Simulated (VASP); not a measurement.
# TiH5 (P-6m2) in VASP: single point with PBE

Aim: the single point of TiH5 with PBE.

All numbers are computed with VASP 6.6.1; they aren't measurements. Logs are shortened: lines on timing, memory, paths and dates and some standing lists are left out, and cuts for length are marked.

## Step 1: The cell of the first run

It takes space group P-6m2 (No. 187, hexagonal). Conventional cell: a = 2.779 Å, b = 2.779 Å, c = 7.504 Å, α = 90.00°, β = 90.00°, γ = 120.00°. Ti (site symmetry -6m2) has 6 H at 1.97 Å within 2.6 Å. Within 2.8 Å of H (site symmetry 3m) lie 3 Ti at 1.97 Å and 11 H at 2.28 to 2.78 Å. Within 1.1 Å of H (site symmetry 3m) lie 1 H at 0.79 Å. Within 2.2 Å of H (site symmetry -6m2) lie 6 H at 1.65 Å.

The cell was built from a structure type or drawn by symmetry, and may not be a known phase.

## Step 2: Single point, PBE

INCAR reads:

```
ALGO = Normal
EDIFF = 1E-6
ENCUT = 500
GGA = PE
GGA_COMPAT = False
ISIF = 2
ISMEAR = 0
LASPH = True
LCHARG = False
LREAL = False
LWAVE = False
NBANDS = 18
NELM = 120
PREC = Accurate
SIGMA = 0.2
```

KPOINTS reads:

```
k-points
0
Gamma
  8 8 2
```

POSCAR reads:

```
TiH5
1.0
    2.7785162100     -0.0000000034      0.0000000000
   -1.3892581020      2.4062656243      0.0000000000
    0.0000000000      0.0000000000      7.5044847827
Ti H
1 5
Direct
    0.6666666667      0.3333333333      0.5000000000
    0.0000000000      0.0000000000      0.6521239167
    0.6666666667      0.3333333333      0.9471556814
    0.0000000000      0.0000000000      0.0000000000
    0.6666666667      0.3333333333      0.0528443186
    0.0000000000      0.0000000000      0.3478760833
```

Potentials or basis: VASP PAW PBE potentials, release 64 (Ti_sv, H).

Started as:

```sh
cat potpaw_PBE.64/Ti_sv/POTCAR potpaw_PBE.64/H/POTCAR > POTCAR
mpirun -np 1 vasp_std > vasp.out
```

OUTCAR:

```text
EDIFF = 1E-6
   ENCUT = 500
   GGA = PE
   ISIF = 2
   ISMEAR = 0
   LASPH = True
   LREAL = False
   NELM = 120
   PREC = Accurate

 ion  position               nearest neighbor table
   1  0.667  0.333  0.500-
   2  0.000  0.000  0.652-
   3  0.667  0.333  0.947-   5 0.79
   4  0.000  0.000  0.000-
   5  0.667  0.333  0.053-   3 0.79
   6  0.000  0.000  0.348-

  LATTYP: Found a hexagonal cell.
 ALAT       =     2.7785162100
 C/A-ratio  =     2.7008965273

  Lattice vectors:

 A1 = (   2.7785162100,  -0.0000000034,   0.0000000000)
 A2 = (  -1.3892581020,   2.4062656243,   0.0000000000)
 A3 = (   0.0000000000,   0.0000000000,   7.5044847827)

Analysis of symmetry for initial positions (statically):
=====================================================================
 Subroutine PRICEL returns:
 Original cell was already a primitive cell.

 Routine SETGRP: Setting up the symmetry group for a
 hexagonal supercell.

 Subroutine GETGRP returns: Found 12 space group operations
 (whereof 12 operations were pure point group operations)
 out of a pool of 24 trial point group operations.

The static configuration has the point symmetry D_3h.

Analysis of symmetry for dynamics (positions and initial velocities):
=====================================================================
 Subroutine PRICEL returns:
 Original cell was already a primitive cell.

 Routine SETGRP: Setting up the symmetry group for a
 hexagonal supercell.

 Subroutine GETGRP returns: Found 12 space group operations
 (whereof 12 operations were pure point group operations)
 out of a pool of 24 trial point group operations.

The dynamic configuration has the point symmetry D_3h.

 Subroutine INISYM returns: Found 12 space group operations
 (whereof 12 operations are pure point group operations),
 and found     1 'primitive' translations

----------------------------------------------------------------------------------------

                                     Primitive cell

[... 87 lines left out ...]
   ISPIN  =      1    spin polarized calculation?
   LNONCOLLINEAR =      F non collinear calculations
   LSORBIT =      F    spin-orbit coupling
   LASPH  =      T    aspherical Exc in radial PAW
   ENCUT  =  500.0 eV  36.75 Ry    6.06 a.u.   5.07  5.07 13.68*2*pi/ulx,y,z
   NELM   =    120;   NELMIN=  2; NELMDL= -5     # of ELM steps
   EDIFF  = 0.1E-05   stopping-criterion for ELM
   LREAL  =      F    real-space projection
   EDIFFG = 0.1E-04   stopping-criterion for IOM
   NSW    =      0    number of steps for IOM
   IBRION =     -1    ionic relax: 0-MD 1-quasi-New 2-CG
   NFREE  =      0    steps in history (QN), initial steepest desc. (CG)
   ISIF   =      2    stress and relaxation
   ISYM   =      2    0-nonsym 1-usesym 2-fastsym
   POTIM  = 0.5000    time-step for ionic-motion
   TEBEG  =    0.0;   TEEND  =   0.0 temperature during run
   PSTRESS=    0.0 pullay stress
   NELECT =      17.0000    total number of electrons
   NUPDOWN=      -1.0000    fix difference up-down
   EMIN   =  10.00;   EMAX   =-10.00  energy-range for DOS
   EFERMI =   0.00;   METHOD = LEGACY
   ISMEAR =     0;   SIGMA  =   0.20  broadening in eV -4-tet -1-fermi 0-gaus
   EFERMI_NEDOS =   21; number of points for ismear=-14 and -15
   IALGO  =     38    algorithm
   IMIX   =      4    mixing-type and parameters
     AMIX     =   0.40;   BMIX     =  1.00
     AMIX_MAG =   1.60;   BMIX_MAG =  1.00
  volume/ion in A,a.u.               =       8.36        56.43
  Fermi-wavevector in a.u.,A,eV,Ry     =   1.141297  2.156739 17.722389  1.302559
  Thomas-Fermi vector in A             =   2.277997
   LORBIT       =      0    0 simple, 1 ext, 2 COOP (PROOUT), +10 PAW based schemes
   GGA     = PE    functional components
   LHFCALC =     F    Hartree Fock is set to
   AEXX    =    0.0000 exact exchange contribution
   IVDW    =     0    specifies the selected vdW correction
   LEPSILON=     F    determine dielectric tensor
   LRPA    =     F    only Hartree local field effects (RPA)
 non-spin polarized calculation
 Gauss-broadening in eV      SIGMA  =   0.20
  energy-cutoff  :      500.00
  volume of cell :       50.17
 maximum number of plane-waves:      1288
   NGX = 11   NGY = 11   NGZ = 27

 number of electron      16.9999990 magnetization

 Free energy of the ion-electron system (eV)
  ---------------------------------------------------
  ext. energy  EPLUGINS =         0.00000000
  ---------------------------------------------------
  free energy    TOTEN  =       -22.17085504 eV

  energy without entropy =      -22.13019529  energy(sigma->0) =      -22.15052517

 E-fermi :   1.9367     XC(G=0):  -8.7494

 val. band max:        1.8680622014   @ k =   0.3750   0.2500   0.0000
 cond. band min:       1.9480323653   @ k =   0.1250   0.1250   0.0000
 fundamental gap:      0.0799701639
 Fermi energy:         1.9366522568

 k-point     1 :       0.0000    0.0000    0.0000
  band No.  band energies     occupation
      1     -55.0428      2.00000
      2     -31.5892      2.00000
      3     -30.7131      2.00000
      4     -30.7131      2.00000
      5      -8.4329      2.00000
      6      -5.4946      2.00000
[... 397 lines left out ...]
      5      -4.7518      2.00000
      6      -2.2438      2.00000
[... 10 lines left out ...]
     17      10.4016      0.00000
     18      11.3678      0.00000

------------------------ aborting loop because EDIFF is reached ----------------------------------------

  FORCE on cell =-STRESS in cart. coord.  units (eV):
  Direction    XX          YY          ZZ          XY          YZ          ZX
  --------------------------------------------------------------------------------------
  -------------------------------------------------------------------------------------
  Total        0.0605742      0.0605742      0.0352768      0.0000000     -0.0000000      0.0000000
  in kB        1.9342861      1.9342861      1.1264759      0.0000000     -0.0000000      0.0000000
  external PRESSURE =       1.6650160 kB  Pullay stress =       0.0000000 kB

 VOLUME and BASIS-vectors are now :
 -----------------------------------------------------------------------------
  energy-cutoff  :      500.00
  volume of cell :       50.17
      direct lattice vectors                 reciprocal lattice vectors
     2.778516210 -0.000000003  0.000000000     0.359904325  0.207790858  0.000000000
    -1.389258102  2.406265624  0.000000000     0.000000001  0.415581717  0.000000000
     0.000000000  0.000000000  7.504484783     0.000000000  0.000000000  0.133253652

 POSITION                                       TOTAL-FORCE (eV/Angst)
 -----------------------------------------------------------------------------------
      1.38926      0.80209      3.75224         0.000000     -0.000000      0.000000
      0.00000      0.00000      4.89385         0.000000     -0.000000      0.032874
      1.38926      0.80209      7.10792        -0.000000      0.000000     -0.065373
      0.00000      0.00000      0.00000         0.000000     -0.000000      0.000000
      1.38926      0.80209      0.39657        -0.000000      0.000000      0.065373
      0.00000      0.00000      2.61063         0.000000     -0.000000     -0.032874
 -----------------------------------------------------------------------------------
    total drift:                               -0.000000      0.000000      0.000000

  FREE ENERGIE OF THE ION-ELECTRON SYSTEM (eV)
  ---------------------------------------------------
  free  energy   TOTEN  =       -22.1708550405 eV

  energy  without entropy=      -22.1301952927  energy(sigma->0) =      -22.15052517
```

OSZICAR:

```text
N       E                     dE             d eps       ncg     rms          rms(c)
DAV:   1     0.126157594423E+03    0.12616E+03   -0.75643E+03   720   0.870E+02
DAV:   2    -0.104021102161E+02   -0.13656E+03   -0.13010E+03   736   0.275E+02
DAV:   3    -0.240627022761E+02   -0.13661E+02   -0.13467E+02  1278   0.722E+01
DAV:   4    -0.244784167335E+02   -0.41571E+00   -0.41413E+00   900   0.117E+01
DAV:   5    -0.244871743722E+02   -0.87576E-02   -0.87565E-02   858   0.158E+00    0.119E+01
DAV:   6    -0.228571664910E+02    0.16300E+01   -0.34295E+00   812   0.217E+01    0.527E+00
DAV:   7    -0.224877116872E+02    0.36945E+00   -0.17651E+00   882   0.815E+00    0.395E+00
DAV:   8    -0.221883656536E+02    0.29935E+00   -0.38407E-01   824   0.607E+00    0.131E+00
DAV:   9    -0.221939943790E+02   -0.56287E-02   -0.83194E-02   846   0.216E+00    0.828E-01
DAV:  10    -0.221721254671E+02    0.21869E-01   -0.11532E-02   858   0.682E-01    0.321E-01
DAV:  11    -0.221712111313E+02    0.91434E-03   -0.21688E-03   896   0.420E-01    0.136E-01
DAV:  12    -0.221709517145E+02    0.25942E-03   -0.51555E-04   846   0.219E-01    0.650E-02
DAV:  13    -0.221708560868E+02    0.95628E-04   -0.80266E-05   838   0.673E-02    0.241E-02
DAV:  14    -0.221708540629E+02    0.20238E-05   -0.22122E-05   784   0.341E-02    0.403E-03
DAV:  15    -0.221708550405E+02   -0.97755E-06   -0.20194E-06   804   0.838E-03
   1 F= -.22170855E+02 E0= -.22150525E+02  d E =-.406597E-01
```

Run time: 30 s. Hardware: 1 thread of Intel Xeon 8259CL, shared host; peak memory 0.16 GiB.

What came out:

```
Free energy            : -22.1709 eV
Pressure               : 0.2 GPa
Largest force          : 0.065 eV/Å
Band gap on the k mesh : zero (an odd number of electrons rules out a gap without spin polarisation)
```

Forces in eV/Å, atoms in the order of the input:
```
Ti   0.000  0.000  0.000
H    0.000  0.000  0.033
H    0.000  0.000 -0.065
H    0.000  0.000  0.000
H    0.000  0.000  0.065
H    0.000  0.000 -0.033
```

Levels at points of the mesh, in eV from the Fermi level:
```csv
k point,band 5,band 6,band 7,band 8,band 9,band 10,band 11,band 12
"(0.00, 0.00, 0.00)",-10.37,-7.43,-4.67,-0.95,0.94,0.94,2.53,2.53
"(0.50, 0.00, 0.00)",-7.18,-4.60,-4.11,-1.33,-0.31,1.33,1.85,2.85
"(0.00, 0.00, 0.50)",-10.34,-7.61,-4.25,-1.36,0.94,0.94,2.53,2.53
"(0.50, 0.00, 0.50)",-7.17,-4.61,-4.13,-1.08,-0.57,1.16,1.85,3.33
```

Caveat: the k points lie up to 0.42 Å⁻¹ apart, too coarse for converged energies and pressures of a metal.
